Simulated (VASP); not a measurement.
# SrO (Fm-3m) in VASP: single point with LDA

Aim: the single point of SrO with LDA.

Everything below comes from runs of VASP 6.6.1. Logs are shortened: lines on timing, memory, paths and dates and some standing lists are left out, and cuts for length are marked.

### Step 1. The cell of the first run

The structure is cubic, space group Fm-3m (No. 225). The conventional cell has a = 4.961 Å, b = 4.961 Å, c = 4.961 Å, α = 90.00°, β = 90.00°, γ = 90.00°. Sr (site symmetry m-3m) has 6 O at 2.48 Å within 3.3 Å. O (site symmetry m-3m) has 6 Sr at 2.48 Å within 3.3 Å.

### Step 2. Single point, LDA (15.26 Å³/atom)

INCAR reads:

```
SYSTEM = SrO
PREC     = Accurate       ! precision mode
ENCUT    = 600            ! plane-wave cutoff, eV
EDIFF    = 1E-6           ! SCF threshold, eV
ISMEAR   = 0              ! smearing method
SIGMA    = 0.02           ! smearing width, eV
LREAL    = .FALSE.        ! projectors in reciprocal space
LASPH    = .TRUE.         ! aspherical terms in the spheres
NELM     = 120            ! most SCF steps
ALGO     = Normal         ! electronic algorithm
ISIF     = 2              ! what is computed and relaxed
LWAVE    = .FALSE.        ! write WAVECAR
LCHARG   = .TRUE.         ! write CHGCAR
LELF     = .TRUE.         ! ELF
LVHAR    = .TRUE.       
NBANDS   = 15             ! bands
GGA_COMPAT= .FALSE.
```

KPOINTS reads:

```
Automatic mesh
0
G
  8 8 8
  0 0 0
```

POSCAR reads:

```
SrO
1.0
    0.0000000000      2.4806395663      2.4806395663
    2.4806395663      0.0000000000      2.4806395663
    2.4806395663      2.4806395663      0.0000000000
Sr O
1 1
Direct
    0.0000000000      0.0000000000      0.0000000000
    0.5000000000      0.5000000000      0.5000000000
```

Potentials or basis: VASP PAW LDA potentials, release 64 (Sr_sv, O).

On the command line:

```bash
$ cat potpaw_LDA.64/Sr_sv/POTCAR potpaw_LDA.64/O/POTCAR > POTCAR
$ mpirun -np 1 vasp_std > vasp.out
```

OUTCAR:

```text
SYSTEM = SrO
   PREC = Accurate
   ENCUT = 600
   EDIFF = 1E-6
   ISMEAR = 0
   LREAL = .FALSE.
   LASPH = .TRUE.
   NELM = 120
   ISIF = 2

 ion  position               nearest neighbor table
   1  0.000  0.000  0.000-   2 2.48   2 2.48   2 2.48   2 2.48   2 2.48   2 2.48
   2  0.500  0.500  0.500-   1 2.48   1 2.48   1 2.48   1 2.48   1 2.48   1 2.48

  LATTYP: Found a face centered cubic cell.
 ALAT       =     4.9612791326

  Lattice vectors:

 A1 = (   0.0000000000,   2.4806395663,   2.4806395663)
 A2 = (   2.4806395663,   0.0000000000,   2.4806395663)
 A3 = (   2.4806395663,   2.4806395663,   0.0000000000)

Analysis of symmetry for initial positions (statically):
=====================================================================
 Subroutine PRICEL returns:
 Original cell was already a primitive cell.

 Routine SETGRP: Setting up the symmetry group for a
 face centered cubic supercell.

 Subroutine GETGRP returns: Found 48 space group operations
 (whereof 48 operations were pure point group operations)
 out of a pool of 48 trial point group operations.

The static configuration has the point symmetry O_h .

Analysis of symmetry for dynamics (positions and initial velocities):
=====================================================================
 Subroutine PRICEL returns:
 Original cell was already a primitive cell.

 Routine SETGRP: Setting up the symmetry group for a
 face centered cubic supercell.

 Subroutine GETGRP returns: Found 48 space group operations
 (whereof 48 operations were pure point group operations)
 out of a pool of 48 trial point group operations.

The dynamic configuration has the point symmetry O_h .

 Subroutine INISYM returns: Found 48 space group operations
 (whereof 48 operations are pure point group operations),
 and found     1 'primitive' translations

----------------------------------------------------------------------------------------

                                     Primitive cell

  volume of cell :      30.5296

  direct lattice vectors                    reciprocal lattice vectors
     0.000000000  2.480639566  2.480639566    -0.201560923  0.201560923  0.201560923
     2.480639566  0.000000000  2.480639566     0.201560923 -0.201560923  0.201560923
     2.480639566  2.480639566  0.000000000     0.201560923  0.201560923 -0.201560923

  length of vectors
     3.508154118  3.508154118  3.508154118     0.349113759  0.349113759  0.349113759

  position of ions in fractional coordinates (direct lattice)
     0.000000000  0.000000000  0.000000000
     0.500000000  0.500000000  0.500000000

  ion indices of the primitive-cell ions
   primitive index   ion index
                 1           1
                 2           2

----------------------------------------------------------------------------------------

 KPOINTS: Automatic mesh

Automatic generation of k-mesh.
 Grid dimensions read from file:
 generate k-points for:    8    8    8

 Generating k-lattice:

  Cartesian coordinates                     Fractional coordinates (reciprocal lattice)
    -0.025195115  0.025195115  0.025195115     0.125000000  0.000000000  0.000000000
     0.025195115 -0.025195115  0.025195115     0.000000000  0.125000000  0.000000000
     0.025195115  0.025195115 -0.025195115     0.000000000  0.000000000  0.125000000

  Length of vectors
     0.043639220  0.043639220  0.043639220

  Shift w.r.t. Gamma in fractional coordinates (k-lattice)
     0.000000000  0.000000000  0.000000000

 Subroutine IBZKPT returns following result:
 ===========================================

 Found     29 irreducible k-points:

 Following reciprocal coordinates:
            Coordinates               Weight
  0.000000  0.000000  0.000000      1.000000
  0.125000  0.000000  0.000000      8.000000
  0.250000  0.000000  0.000000      8.000000
  0.375000  0.000000  0.000000      8.000000
  0.500000  0.000000  0.000000      4.000000
  0.125000  0.125000  0.000000      6.000000
[... 16 lines left out ...]
  0.500000  0.250000  0.125000     48.000000
 -0.375000  0.250000  0.125000     24.000000
 [... further k-points ...]
   k-points           NKPTS =     29   k-points in BZ     NKDIM =     29   number of bands    NBANDS=     15
   number of dos      NEDOS =    301   number of ions     NIONS =      2
   total plane-waves  NPLWV =  21952
   dimension x,y,z NGX =    28 NGY =   28 NGZ =   28
   dimension x,y,z NGXF=    56 NGYF=   56 NGZF=   56
   ions per type =               1   1
   NGX,Y,Z   is equivalent  to a cutoff of  13.27, 13.27, 13.27 a.u.
   NGXF,Y,Z  is equivalent  to a cutoff of  26.54, 26.54, 26.54 a.u.
 SYSTEM =  SrO
   PREC   = accura    normal or accurate (medium, high low for compatibility)
   ISTART =      0    job   : 0-new  1-cont  2-samecut
   ICHARG =      2    charge: 1-file 2-atom 10-const
   ISPIN  =      1    spin polarized calculation?
   LNONCOLLINEAR =      F non collinear calculations
   LSORBIT =      F    spin-orbit coupling
   LASPH  =      T    aspherical Exc in radial PAW
   ENCUT  =  600.0 eV  44.10 Ry    6.64 a.u.   7.01  7.01  7.01*2*pi/ulx,y,z
   NELM   =    120;   NELMIN=  2; NELMDL= -5     # of ELM steps
   EDIFF  = 0.1E-05   stopping-criterion for ELM
   LREAL  =      F    real-space projection
   EDIFFG = 0.1E-04   stopping-criterion for IOM
   NSW    =      0    number of steps for IOM
   IBRION =     -1    ionic relax: 0-MD 1-quasi-New 2-CG
   NFREE  =      0    steps in history (QN), initial steepest desc. (CG)
   ISIF   =      2    stress and relaxation
   ISYM   =      2    0-nonsym 1-usesym 2-fastsym
   POTIM  = 0.5000    time-step for ionic-motion
   TEBEG  =    0.0;   TEEND  =   0.0 temperature during run
   PSTRESS=    0.0 pullay stress
   NELECT =      16.0000    total number of electrons
   NUPDOWN=      -1.0000    fix difference up-down
   EMIN   =  10.00;   EMAX   =-10.00  energy-range for DOS
   EFERMI =   0.00;   METHOD = LEGACY
   ISMEAR =     0;   SIGMA  =   0.02  broadening in eV -4-tet -1-fermi 0-gaus
   EFERMI_NEDOS =   21; number of points for ismear=-14 and -15
   IALGO  =     38    algorithm
   IMIX   =      4    mixing-type and parameters
     AMIX     =   0.40;   BMIX     =  1.00
     AMIX_MAG =   1.60;   BMIX_MAG =  1.00
  volume/ion in A,a.u.               =      15.26       103.01
  Fermi-wavevector in a.u.,A,eV,Ry     =   1.319900  2.494250 23.703214  1.742137
  Thomas-Fermi vector in A             =   2.449765
   LORBIT       =      0    0 simple, 1 ext, 2 COOP (PROOUT), +10 PAW based schemes
   GGA     = CA    functional components
   LHFCALC =     F    Hartree Fock is set to
   AEXX    =    0.0000 exact exchange contribution
   IVDW    =     0    specifies the selected vdW correction
   LEPSILON=     F    determine dielectric tensor
   LRPA    =     F    only Hartree local field effects (RPA)
 non-spin polarized calculation
 Gauss-broadening in eV      SIGMA  =   0.02
  energy-cutoff  :      600.00
  volume of cell :       30.53
 maximum number of plane-waves:      1036
   NGX = 13   NGY = 13   NGZ = 13

 number of electron      16.0000004 magnetization

 Free energy of the ion-electron system (eV)
  ---------------------------------------------------
  ext. energy  EPLUGINS =         0.00000000
  ---------------------------------------------------
  free energy    TOTEN  =       -13.33340443 eV

  energy without entropy =      -13.33340443  energy(sigma->0) =      -13.33340443

 E-fermi :   2.0359     XC(G=0): -11.0407

 val. band max:        1.9098397156   @ k =   0.5000   0.5000   0.0000
 cond. band min:       4.8909859844   @ k =   0.5000   0.5000   0.0000
 fundamental gap:      2.9811462687
 Fermi energy:         2.0359447580

 k-point     1 :       0.0000    0.0000    0.0000
  band No.  band energies     occupation
      1     -29.8566      2.00000
      2     -12.9941      2.00000
      3     -11.4398      2.00000
      4     -11.4398      2.00000
      5     -11.4398      2.00000
      6       1.9015      2.00000
      7       1.9015      2.00000
      8       1.9015      2.00000
      9       6.5121      0.00000
     10       8.2157      0.00000
     11       8.2157      0.00000
     12       8.2157      0.00000
     13      10.6993      0.00000
     14      10.6993      0.00000
     15      14.8240      0.00000

 k-point     2 :       0.1250    0.0000    0.0000
  band No.  band energies     occupation
      1     -29.8236      2.00000
      2     -13.4198      2.00000
      3     -11.4559      2.00000
      4     -11.4559      2.00000
      5     -11.0884      2.00000
      6       1.4003      2.00000
      7       1.6545      2.00000
      8       1.6545      2.00000
      9       7.2578      0.00000
     10       8.0511      0.00000
     11       8.5665      0.00000
     12       8.5665      0.00000
     13      11.1936      0.00000
     14      11.1936      0.00000
     15      15.9689      0.00000

 k-point     3 :       0.2500    0.0000    0.0000
  band No.  band energies     occupation
      1     -29.7425      2.00000
      2     -14.1269      2.00000
      3     -11.4939      2.00000
      4     -11.4939      2.00000
      5     -10.5612      2.00000
      6       0.4665      2.00000
      7       1.1303      2.00000
      8       1.1303      2.00000
      9       8.0497      0.00000
     10       8.8675      0.00000
     11       9.5255      0.00000
     12       9.5255      0.00000
     13      12.4115      0.00000
     14      12.4115      0.00000
     15      18.3590      0.00000

 k-point     4 :       0.3750    0.0000    0.0000
  band No.  band energies     occupation
      1     -29.6593      2.00000
      2     -14.6699      2.00000
      3     -11.5308      2.00000
      4     -11.5308      2.00000
      5     -10.1984      2.00000
      6      -0.2825      2.00000
      7       0.6786      2.00000
      8       0.6786      2.00000
      9       8.4848      0.00000
     10      10.4153      0.00000
     11      10.7241      0.00000
     12      10.7241      0.00000
     13      13.8975      0.00000
     14      13.8975      0.00000
     15      18.7479      0.00000
[... 307 lines left out ...]
 k-point    22 :       0.3750    0.2500    0.1250
  band No.  band energies     occupation
      1     -29.6835      2.00000
      2     -14.1674      2.00000
      3     -11.8239      2.00000
      4     -11.5814      2.00000
      5     -10.6312      2.00000
      6       0.2535      2.00000
      7       1.0652      2.00000
      8       1.6439      2.00000
      9       6.9282      0.00000
     10       9.1384      0.00000
     11      10.5366      0.00000
     12      11.0344      0.00000
     13      12.5752      0.00000
     14      13.5830      0.00000
     15      19.6724      0.00000

 k-point    23 :       0.5000    0.2500    0.1250
  band No.  band energies     occupation
      1     -29.6176      2.00000
      2     -14.3920      2.00000
      3     -11.9790      2.00000
      4     -11.6940      2.00000
      5     -10.5606      2.00000
      6       0.2003      2.00000
      7       0.7968      2.00000
      8       1.3806      2.00000
      9       7.5420      0.00000
     10       9.6247      0.00000
     11      11.5329      0.00000
     12      11.5614      0.00000
     13      13.9219      0.00000
     14      14.9665      0.00000
     15      17.3007      0.00000

 k-point    24 :      -0.3750    0.2500    0.1250
  band No.  band energies     occupation
      1     -29.5899      2.00000
      2     -14.4823      2.00000
      3     -12.0109      2.00000
      4     -11.7784      2.00000
      5     -10.5289      2.00000
      6       0.1404      2.00000
      7       0.9271      2.00000
      8       1.0608      2.00000
      9       8.5320      0.00000
     10       8.9195      0.00000
     11      12.0432      0.00000
     12      12.1060      0.00000
     13      14.5357      0.00000
     14      15.8986      0.00000
     15      16.3931      0.00000

 [... further k-points ...]

------------------------ aborting loop because EDIFF is reached ----------------------------------------

  FORCE on cell =-STRESS in cart. coord.  units (eV):
  Direction    XX          YY          ZZ          XY          YZ          ZX
  --------------------------------------------------------------------------------------
  -------------------------------------------------------------------------------------
  Total        1.6014771      1.6014771      1.6014771      0.0000000      0.0000000      0.0000000
  in kB       84.0446977     84.0446977     84.0446977      0.0000000      0.0000000      0.0000000
  external PRESSURE =      84.0446977 kB  Pullay stress =       0.0000000 kB

 VOLUME and BASIS-vectors are now :
 -----------------------------------------------------------------------------
  energy-cutoff  :      600.00
  volume of cell :       30.53
      direct lattice vectors                 reciprocal lattice vectors
     0.000000000  2.480639566  2.480639566    -0.201560923  0.201560923  0.201560923
     2.480639566  0.000000000  2.480639566     0.201560923 -0.201560923  0.201560923
     2.480639566  2.480639566  0.000000000     0.201560923  0.201560923 -0.201560923

 POSITION                                       TOTAL-FORCE (eV/Angst)
 -----------------------------------------------------------------------------------
      0.00000      0.00000      0.00000        -0.000000      0.000000     -0.000000
      2.48064      2.48064      2.48064         0.000000     -0.000000      0.000000
 -----------------------------------------------------------------------------------
    total drift:                                0.000000      0.000000      0.000000

  FREE ENERGIE OF THE ION-ELECTRON SYSTEM (eV)
  ---------------------------------------------------
  free  energy   TOTEN  =       -13.3334044308 eV

  energy  without entropy=      -13.3334044308  energy(sigma->0) =      -13.33340443
```

Wall time 12 s (1 thread of Intel Xeon (Emerald Rapids), shared host); peak memory 0.15 GiB.

What came out:

| Item | Value |
| --- | --- |
| Free energy | -13.3334 eV |
| Pressure | 8.4 GPa |
| Band gap on the k mesh | 2.98 eV |

Caveat: the cell stands under pressure. A k mesh can miss the band edges.
